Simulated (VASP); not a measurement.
# ZnCu3 in VASP: further runs, part 2 of 2

VASP 6.6.1. The steps go on from the part before.

**3. Single point, PBE**

INCAR reads:

```
PREC = Accurate
ENCUT = 520
EDIFF = 1E-6
ISMEAR = -1
SIGMA = 0.1
LREAL = False
LASPH = True
NELM = 60
ALGO = Normal
ISIF = 2
LWAVE = False
LCHARG = False
LDIPOL = True
IDIPOL = 3
DIPOL = 0.5 0.5 0.500
GGA = PE
NBANDS = 30
```

KPOINTS reads:

```
Automatic mesh
0
Gamma
  14 14 1
```

POSCAR reads:

```
ZnCu3
1.0
    2.5665139637      0.0000000000      0.0000000000
    0.0000000000      2.5665139637      0.0000000000
    0.0000000000      0.0000000000     21.4444000000
Cu Zn
3 1
Direct
    0.2500000000      0.2500000000      0.3750743292
    0.2500000000      0.2500000000      0.5427157821
    0.7500000000      0.7500000000      0.6249257460
    0.7500000000      0.7500000000      0.4572841423
```

Potentials or basis: VASP PAW PBE potentials, release 64 (Cu, Zn).

Run with:

```sh
$ cat potpaw_PBE.64/Cu/POTCAR potpaw_PBE.64/Zn/POTCAR > POTCAR
$ mpirun -np 1 vasp_std > vasp.out
```

OUTCAR:

```text
PREC = Accurate
   ENCUT = 520
   EDIFF = 1E-6
   ISMEAR = -1
   LREAL = False
   LASPH = True
   NELM = 60
   ISIF = 2
   GGA = PE

 ion  position               nearest neighbor table
   1  0.250  0.250  0.375-   4 2.53   4 2.53   4 2.53   4 2.53
   2  0.250  0.250  0.543-   3 2.53   3 2.53   3 2.53   3 2.53   4 2.58   4 2.58   4 2.58   4 2.58

   3  0.750  0.750  0.625-   2 2.53   2 2.53   2 2.53   2 2.53
   4  0.750  0.750  0.457-   1 2.53   1 2.53   1 2.53   1 2.53   2 2.58   2 2.58   2 2.58   2 2.58

  LATTYP: Found a simple tetragonal cell.
 ALAT       =     2.5665139637
 C/A-ratio  =     8.3554581441

  Lattice vectors:

 A1 = (   2.5665139637,   0.0000000000,   0.0000000000)
 A2 = (   0.0000000000,   2.5665139637,   0.0000000000)
 A3 = (   0.0000000000,   0.0000000000,  21.4444000000)

Analysis of symmetry for initial positions (statically):
=====================================================================
 Subroutine PRICEL returns:
 Original cell was already a primitive cell.

 Routine SETGRP: Setting up the symmetry group for a
 simple tetragonal supercell.

 Subroutine GETGRP returns: Found  8 space group operations
 (whereof  2 operations were pure point group operations)
[... 180 lines left out ...]

 k-point     1 :       0.0000    0.0000    0.0000
  band No.  band energies     occupation
      1     -10.7912      2.00000
      2      -8.9909      2.00000
      3      -8.8315      2.00000
      4      -8.0732      2.00000
      5      -7.9222      2.00000
      6      -7.9222      2.00000
[... 781 lines left out ...]
     29       7.4479      0.00000
     30       7.6997      0.00000

 [... further k-points ...]

------------------------ aborting loop because EDIFF is reached ----------------------------------------

 vacuum level on the upper side and lower side of the slab       (xc-potential included)        -0.156        -0.120

  FORCE on cell =-STRESS in cart. coord.  units (eV):
  Direction    XX          YY          ZZ          XY          YZ          ZX
  --------------------------------------------------------------------------------------
  -------------------------------------------------------------------------------------
  Total        0.9057807      0.9057807      1.4144178      0.0000000     -0.0000000      0.0000000
  in kB       10.2738328     10.2738328     16.0430573      0.0000000     -0.0000000      0.0000000
  external PRESSURE =      12.1969076 kB  Pullay stress =       0.0000000 kB

 VOLUME and BASIS-vectors are now :
 -----------------------------------------------------------------------------
  energy-cutoff  :      520.00
  volume of cell :      141.25
      direct lattice vectors                 reciprocal lattice vectors
     2.566513964  0.000000000  0.000000000     0.389633571  0.000000000  0.000000000
     0.000000000  2.566513964  0.000000000     0.000000000  0.389633571  0.000000000
     0.000000000  0.000000000 21.444400000     0.000000000  0.000000000  0.046632221

 POSITION                                       TOTAL-FORCE (eV/Angst)
 -----------------------------------------------------------------------------------
      0.64163      0.64163      8.04324        -0.000000      0.000000     -0.376973
      0.64163      0.64163     11.63821         0.000000      0.000000      0.226920
      1.92489      1.92489     13.40116         0.000000      0.000000      0.099576
      1.92489      1.92489      9.80618        -0.000000     -0.000000      0.050476
 -----------------------------------------------------------------------------------
    total drift:                               -0.000000      0.000000      0.000514

  FREE ENERGIE OF THE ION-ELECTRON SYSTEM (eV)
  ---------------------------------------------------
  free  energy   TOTEN  =       -11.2076172045 eV

  energy  without entropy=      -11.1659347913  energy(sigma->0) =      -11.18677600

 vacuum level on the upper side and lower side of the slab         3.809         3.828
```

OSZICAR:

```text
N       E                     dE             d eps       ncg     rms          rms(c)
DAV:   1     0.345205253692E+03    0.34521E+03   -0.20024E+04  2160   0.179E+03
DAV:   2     0.138983718307E+02   -0.33131E+03   -0.31746E+03  2172   0.368E+02
DAV:   3    -0.130023434973E+02   -0.26901E+02   -0.26052E+02  2480   0.151E+02
[... 17 lines left out ...]
DAV:  21    -0.112076064432E+02   -0.35041E-05   -0.31877E-07  1642   0.757E-03    0.680E-04
DAV:  22    -0.112076131991E+02   -0.67560E-05   -0.48788E-07  1544   0.143E-02    0.738E-04
DAV:  23    -0.112076145929E+02   -0.13937E-05   -0.67971E-08  1428   0.628E-03    0.175E-04
DAV:  24    -0.112076167887E+02   -0.21959E-05   -0.85401E-08  1422   0.253E-03    0.444E-04
DAV:  25    -0.112076172045E+02   -0.41580E-06   -0.35431E-08  1392   0.337E-03
   1 F= -.11207617E+02 E0= -.11186776E+02  d E =-.416824E-01
```

Wall time 3.1 min (1 thread of Intel Xeon Platinum 8488C (Sapphire Rapids), shared host); peak memory 0.32 GiB.

What came out:

```
Free energy            : -11.2076 eV
Largest force          : 0.377 eV/Å
Band gap on the k mesh : zero (an odd number of electrons rules out a gap without spin polarisation)
```

Forces on the atoms (eV/Å):
```
Cu   0.000  0.000 -0.377
Cu   0.000  0.000  0.227
Cu   0.000  0.000  0.100
Zn   0.000  0.000  0.050
```

Levels at points of the mesh, in eV from the Fermi level:
```csv
k point,band 20,band 21,band 22,band 23,band 24,band 25,band 26,band 27
"(0.00, 0.00, 0.00)",-1.87,-1.73,-1.73,-1.54,-0.82,0.78,4.32,4.34
"(0.50, 0.00, 0.00)",-1.68,-1.50,-1.16,-0.68,-0.21,2.68,2.94,4.93
"(0.50, 0.50, 0.00)",-1.16,1.32,1.32,3.96,3.96,5.07,5.52,6.86
```
